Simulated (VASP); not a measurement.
Here is a VASP 6.6.1 calculation.

Contents of POSCAR:

```
Be
1.0
    3.5224415289      0.0000000000      0.0000000000
   -1.7612207644      3.0505238474      0.0000000000
    0.0000000000      0.0000000000      2.1629863443
Be
3
Direct
    1.0000000000      1.0000000000      1.0000000000
    0.3333333333      0.6666666667      0.5000000000
    0.6666666667      0.3333333333      0.5000000000
```

Contents of INCAR.step1:

```
PREC = Accurate ; ENCUT = 520
ISMEAR = -1 ; SIGMA = 0.1
LREAL = F ; LASPH = T
NELM = 60 ; NBANDS = 10
GGA = PE ; ALGO = Normal
EDIFF = 1E-4 ; LWAVE = T
LCHARG = F
```

The input INCAR.step2:

```
PREC = Accurate ; ENCUT = 520
EDIFF = 1E-6 ; ISMEAR = -1
SIGMA = 0.1 ; LREAL = F
LASPH = T ; NELM = 60
ALGO = Normal ; ISIF = 2
LWAVE = F ; LCHARG = F
METAGGA = R2SCAN ; LMIXTAU = T
NBANDS = 10 ; ISTART = 1
```

The input KPOINTS:

```
Automatic mesh
0
Gamma
  11 11 16
```

Potentials or basis: VASP PAW PBE potentials, release 64 (Be).

The run is started by

```console
$ cat potpaw_PBE.64/Be/POTCAR > POTCAR
$ cp INCAR.step1 INCAR
$ mpirun -np 1 vasp_std > vasp.out
$ cp INCAR.step2 INCAR
$ mpirun -np 1 vasp_std > vasp.out
```

Predict the pressure.

5.3 GPa.

What does it give for the band gap on the k mesh?

Zero (bands 3 and 4 overlap by 5.37 eV).

Stress tensor (GPa, compression positive):
```
5.60 0.00 0.00
0.00 5.60 0.00
0.00 0.00 4.71
```

Caveat: the cell stands under pressure; the PAW data sets were made with another functional, which shifts forces and pressure a little.

Run time: the r2SCAN single point behind this (3 atoms in its input) took 86 s (wall time) on one MPI rank of Intel Xeon (Emerald Rapids). The host was shared, so the time is rough.
